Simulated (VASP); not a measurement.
# PbF2 (Fm-3m) in VASP: relaxation of the atoms with PBE+D3(BJ)

Aim: the relaxation of the atoms of PbF2 with PBE+D3(BJ).

Everything below comes from runs of VASP 6.6.1. Logs are shortened: lines on timing, memory, paths and dates and some standing lists are left out, and cuts for length are marked.

**1. The cell of the first run**

It takes space group Fm-3m (No. 225, cubic). Conventional cell: a = 5.916 Å, b = 5.916 Å, c = 5.916 Å, α = 90.00°, β = 90.00°, γ = 90.00°. Pb (site symmetry m-3m) has 8 F at 2.56 Å within 3.4 Å. Within 3.4 Å of F (site symmetry -43m) lie 4 Pb at 2.56 Å and 6 F at 2.96 Å.

**2. Relaxation of the atoms, PBE+D3(BJ)**

INCAR

```
  PREC = Accurate
  ENCUT = 520
  EDIFF = 1E-7
  ISMEAR = 0
  SIGMA = 0.1
  LREAL = False
  LASPH = True
  NELM = 120
  ALGO = Normal
  ISIF = 2
  LWAVE = False
  LCHARG = False
  GGA = PE
  IVDW = 12
  IBRION = 2
  NSW = 50
  EDIFFG = -0.01
  GGA_COMPAT = False
  NELMIN = 4
```

KPOINTS

```
Automatic mesh
0
Gamma
  2 2 2
```

POSCAR

```
PbF2
1.0
    0.0000000000      2.9579484323      2.9579484323
    2.9579484323      0.0000000000      2.9579484323
    2.9579484323      2.9579484323      0.0000000000
Pb F
1 2
Direct
    0.0000000000      0.0000000000      0.0000000000
    0.7500000000      0.7500000000      0.7500000000
    0.2500000000      0.2500000000      0.2500000000
```

Potentials or basis: VASP PAW PBE potentials, release 64 (Pb_d, F).

Command:

```console
$ cat potpaw_PBE.64/Pb_d/POTCAR potpaw_PBE.64/F/POTCAR > POTCAR
$ mpirun -np 1 vasp_std > vasp.out
```

OUTCAR:

```text
PREC = Accurate
   ENCUT = 520
   EDIFF = 1E-7
   ISMEAR = 0
   LREAL = False
   LASPH = True
   NELM = 120
   ISIF = 2
   GGA = PE
   IVDW = 12
   IBRION = 2
   NSW = 50
   EDIFFG = -0.01
   NELMIN = 4
 IVDW          = 12

 ion  position               nearest neighbor table
   1  0.000  0.000  0.000-   2 2.56   3 2.56   2 2.56   2 2.56   3 2.56   2 2.56   3 2.56   3 2.56

   2  0.750  0.750  0.750-   1 2.56   1 2.56   1 2.56   1 2.56
   3  0.250  0.250  0.250-   1 2.56   1 2.56   1 2.56   1 2.56

  LATTYP: Found a face centered cubic cell.
 ALAT       =     5.9158968646

  Lattice vectors:

 A1 = (   0.0000000000,   2.9579484323,   2.9579484323)
 A2 = (   2.9579484323,   0.0000000000,   2.9579484323)
 A3 = (   2.9579484323,   2.9579484323,   0.0000000000)

Analysis of symmetry for initial positions (statically):
=====================================================================
 Subroutine PRICEL returns:
 Original cell was already a primitive cell.

 Routine SETGRP: Setting up the symmetry group for a
 face centered cubic supercell.

 Subroutine GETGRP returns: Found 48 space group operations
 (whereof 48 operations were pure point group operations)
 out of a pool of 48 trial point group operations.

The static configuration has the point symmetry O_h .

Analysis of symmetry for dynamics (positions and initial velocities):
=====================================================================
 Subroutine PRICEL returns:
 Original cell was already a primitive cell.

 Routine SETGRP: Setting up the symmetry group for a
 face centered cubic supercell.

 Subroutine GETGRP returns: Found 48 space group operations
 (whereof 48 operations were pure point group operations)
 out of a pool of 48 trial point group operations.

The dynamic configuration has the point symmetry O_h .

 Subroutine INISYM returns: Found 48 space group operations
 (whereof 48 operations are pure point group operations),
 and found     1 'primitive' translations

----------------------------------------------------------------------------------------

                                     Primitive cell

  volume of cell :      51.7609

  direct lattice vectors                    reciprocal lattice vectors
     0.000000000  2.957948432  2.957948432    -0.169036077  0.169036077  0.169036077
     2.957948432  0.000000000  2.957948432     0.169036077 -0.169036077  0.169036077
     2.957948432  2.957948432  0.000000000     0.169036077  0.169036077 -0.169036077

  length of vectors
     4.183170790  4.183170790  4.183170790     0.292779074  0.292779074  0.292779074

  position of ions in fractional coordinates (direct lattice)
     0.000000000  0.000000000  0.000000000
     0.750000000  0.750000000  0.750000000
     0.250000000  0.250000000  0.250000000

  ion indices of the primitive-cell ions
   primitive index   ion index
                 1           1
                 2           2
                 3           3

----------------------------------------------------------------------------------------

 KPOINTS: Automatic mesh

Automatic generation of k-mesh.
 Grid dimensions read from file:
 generate k-points for:    2    2    2

 Generating k-lattice:

  Cartesian coordinates                     Fractional coordinates (reciprocal lattice)
    -0.084518039  0.084518039  0.084518039     0.500000000  0.000000000  0.000000000
     0.084518039 -0.084518039  0.084518039     0.000000000  0.500000000  0.000000000
     0.084518039  0.084518039 -0.084518039     0.000000000  0.000000000  0.500000000

  Length of vectors
     0.146389537  0.146389537  0.146389537

  Shift w.r.t. Gamma in fractional coordinates (k-lattice)
     0.000000000  0.000000000  0.000000000

 Subroutine IBZKPT returns following result:
 ===========================================

 Found      3 irreducible k-points:

 Following reciprocal coordinates:
            Coordinates               Weight
  0.000000  0.000000  0.000000      1.000000
  0.500000  0.000000  0.000000      4.000000
  0.500000  0.500000  0.000000      3.000000
   k-points           NKPTS =      3   k-points in BZ     NKDIM =      3   number of bands    NBANDS=     18
   number of dos      NEDOS =    301   number of ions     NIONS =      3
   total plane-waves  NPLWV =  32768
   dimension x,y,z NGX =    32 NGY =   32 NGZ =   32
   dimension x,y,z NGXF=    64 NGYF=   64 NGZF=   64
   ions per type =               1   2
   NGX,Y,Z   is equivalent  to a cutoff of  12.72, 12.72, 12.72 a.u.
   NGXF,Y,Z  is equivalent  to a cutoff of  25.43, 25.43, 25.43 a.u.
 SYSTEM =  unknown system
   PREC   = accura    normal or accurate (medium, high low for compatibility)
   ISTART =      0    job   : 0-new  1-cont  2-samecut
   ICHARG =      2    charge: 1-file 2-atom 10-const
   ISPIN  =      1    spin polarized calculation?
   LNONCOLLINEAR =      F non collinear calculations
   LSORBIT =      F    spin-orbit coupling
   LASPH  =      T    aspherical Exc in radial PAW
   ENCUT  =  520.0 eV  38.22 Ry    6.18 a.u.   7.78  7.78  7.78*2*pi/ulx,y,z
   NELM   =    120;   NELMIN=  4; NELMDL= -5     # of ELM steps
   EDIFF  = 0.1E-06   stopping-criterion for ELM
   LREAL  =      F    real-space projection
   EDIFFG = -.1E-01   stopping-criterion for IOM
   NSW    =     50    number of steps for IOM
   IBRION =      2    ionic relax: 0-MD 1-quasi-New 2-CG
   NFREE  =      1    steps in history (QN), initial steepest desc. (CG)
   ISIF   =      2    stress and relaxation
   ISYM   =      2    0-nonsym 1-usesym 2-fastsym
   POTIM  = 0.5000    time-step for ionic-motion
   TEBEG  =    0.0;   TEEND  =   0.0 temperature during run
   PSTRESS=    0.0 pullay stress
   NELECT =      28.0000    total number of electrons
   NUPDOWN=      -1.0000    fix difference up-down
   EMIN   =  10.00;   EMAX   =-10.00  energy-range for DOS
   EFERMI =   0.00;   METHOD = LEGACY
   ISMEAR =     0;   SIGMA  =   0.10  broadening in eV -4-tet -1-fermi 0-gaus
   EFERMI_NEDOS =   21; number of points for ismear=-14 and -15
   IALGO  =     38    algorithm
   IMIX   =      4    mixing-type and parameters
     AMIX     =   0.40;   BMIX     =  1.00
     AMIX_MAG =   1.60;   BMIX_MAG =  1.00
  volume/ion in A,a.u.               =      17.25       116.43
  Fermi-wavevector in a.u.,A,eV,Ry     =   1.333911  2.520727 24.209105  1.779319
  Thomas-Fermi vector in A             =   2.462733
   LORBIT       =      0    0 simple, 1 ext, 2 COOP (PROOUT), +10 PAW based schemes
   GGA     = PE    functional components
   LHFCALC =     F    Hartree Fock is set to
   AEXX    =    0.0000 exact exchange contribution
   IVDW    =    12    specifies the selected vdW correction
   LEPSILON=     F    determine dielectric tensor
   LRPA    =     F    only Hartree local field effects (RPA)
 conjugate gradient relaxation of ions
 non-spin polarized calculation
 Gauss-broadening in eV      SIGMA  =   0.10
  energy-cutoff  :      520.00
  volume of cell :       51.76
 maximum number of plane-waves:      1411
 NGX is ok and might be reduce to    32

 number of electron      28.0000001 magnetization

 Free energy of the ion-electron system (eV)
  ---------------------------------------------------
  ext. energy  EPLUGINS =         0.00000000
  ---------------------------------------------------
  free energy    TOTEN  =       -14.25130919 eV

  energy without entropy =      -14.25130919  energy(sigma->0) =      -14.25130919

 E-fermi :   2.4127     XC(G=0):  -9.4362

 val. band max:        1.9401654141   @ k =   0.5000   0.0000   0.0000
 cond. band min:       6.3825211589   @ k =   0.5000   0.5000   0.0000
 fundamental gap:      4.4423557449
 Fermi energy:         2.4127276889

 k-point     1 :       0.0000    0.0000    0.0000
  band No.  band energies     occupation
      1     -19.1678      2.00000
      2     -18.5357      2.00000
      3     -12.4716      2.00000
      4     -12.4716      2.00000
      5     -12.4716      2.00000
      6     -12.4123      2.00000
      7     -12.4123      2.00000
      8      -2.6850      2.00000
      9      -0.5352      2.00000
     10      -0.5352      2.00000
     11      -0.5352      2.00000
     12      -0.0376      2.00000
     13      -0.0376      2.00000
     14      -0.0376      2.00000
     15       8.7461      0.00000
     16       8.7461      0.00000
     17       8.7461      0.00000
     18      12.5903      0.00000

 k-point     2 :       0.5000    0.0000    0.0000
  band No.  band energies     occupation
      1     -18.8752      2.00000
      2     -18.8008      2.00000
      3     -12.4547      2.00000
      4     -12.4547      2.00000
      5     -12.3843      2.00000
      6     -12.3843      2.00000
      7     -12.2572      2.00000
      8      -3.9863      2.00000
      9      -1.0951      2.00000
     10      -0.7453      2.00000
     11      -0.7453      2.00000
     12      -0.2052      2.00000
     13      -0.2052      2.00000
     14       1.9402      2.00000
     15       6.9896      0.00000
     16       9.6554      0.00000
     17       9.6554      0.00000
     18      15.1654      0.00000

 k-point     3 :       0.5000    0.5000    0.0000
  band No.  band energies     occupation
      1     -18.8820      2.00000
      2     -18.7732      2.00000
      3     -12.4496      2.00000
      4     -12.3875      2.00000
      5     -12.3813      2.00000
      6     -12.3813      2.00000
      7     -12.2334      2.00000
      8      -4.5006      2.00000
      9      -1.6293      2.00000
     10      -1.6293      2.00000
     11       0.3882      2.00000
     12       0.3902      2.00000
     13       0.3902      2.00000
     14       1.8257      2.00000
     15       6.3825      0.00000
     16       9.8912      0.00000
     17       9.8912      0.00000
     18      10.8899      0.00000

------------------------ aborting loop because EDIFF is reached ----------------------------------------

 Edisp (eV)   -0.46302

 E8    (eV) :    -0.1994

  FORCE on cell =-STRESS in cart. coord.  units (eV):
  Direction    XX          YY          ZZ          XY          YZ          ZX
  --------------------------------------------------------------------------------------
  -------------------------------------------------------------------------------------
  Total       0.66257     0.66257     0.66257     0.00000     0.00000     0.00000
  in kB      20.50894    20.50894    20.50894     0.00000     0.00000     0.00000
  external pressure =       20.51 kB  Pullay stress =        0.00 kB

 VOLUME and BASIS-vectors are now :
 -----------------------------------------------------------------------------
  energy-cutoff  :      520.00
  volume of cell :       51.76
      direct lattice vectors                 reciprocal lattice vectors
     0.000000000  2.957948432  2.957948432    -0.169036077  0.169036077  0.169036077
     2.957948432  0.000000000  2.957948432     0.169036077 -0.169036077  0.169036077
     2.957948432  2.957948432  0.000000000     0.169036077  0.169036077 -0.169036077

 POSITION                                       TOTAL-FORCE (eV/Angst)
 -----------------------------------------------------------------------------------
      0.00000      0.00000      0.00000         0.000000      0.000000      0.000000
      4.43692      4.43692      4.43692        -0.000000     -0.000000      0.000000
      1.47897      1.47897      1.47897         0.000000      0.000000     -0.000000
 -----------------------------------------------------------------------------------
    total drift:                                0.000000     -0.000000      0.000000

  FREE ENERGIE OF THE ION-ELECTRON SYSTEM (eV)
  ---------------------------------------------------
  free  energy   TOTEN  =       -14.7143302883 eV

  energy  without entropy=      -14.7143302883  energy(sigma->0) =      -14.71433029

 reached required accuracy - stopping structural energy minimisation
```

Wall time 13 s (1 thread of Intel Xeon 8259CL, shared host); peak memory 0.18 GiB.

Results:

| Property | Result |
| --- | --- |
| Free energy | -14.7143 eV |
| Pressure after relaxing | 2.1 GPa |
| Band gap on the k mesh | 4.44 eV (least direct gap 4.56 eV) |
| Dispersion energy per atom | -0.154 eV |

Final structure:
```
Pb F
1.0
     0.00000    2.95795    2.95795
     2.95795    0.00000    2.95795
     2.95795    2.95795    0.00000
Pb F
1 2
Direct
  0.00000 0.00000 0.00000
  0.75000 0.75000 0.75000
  0.25000 0.25000 0.25000
```

Caveat: the k points lie up to 0.92 Å⁻¹ apart; the relaxation stopped at its first step, so nothing moved; spin-orbit coupling is left out, which moves the levels of the heavy elements.
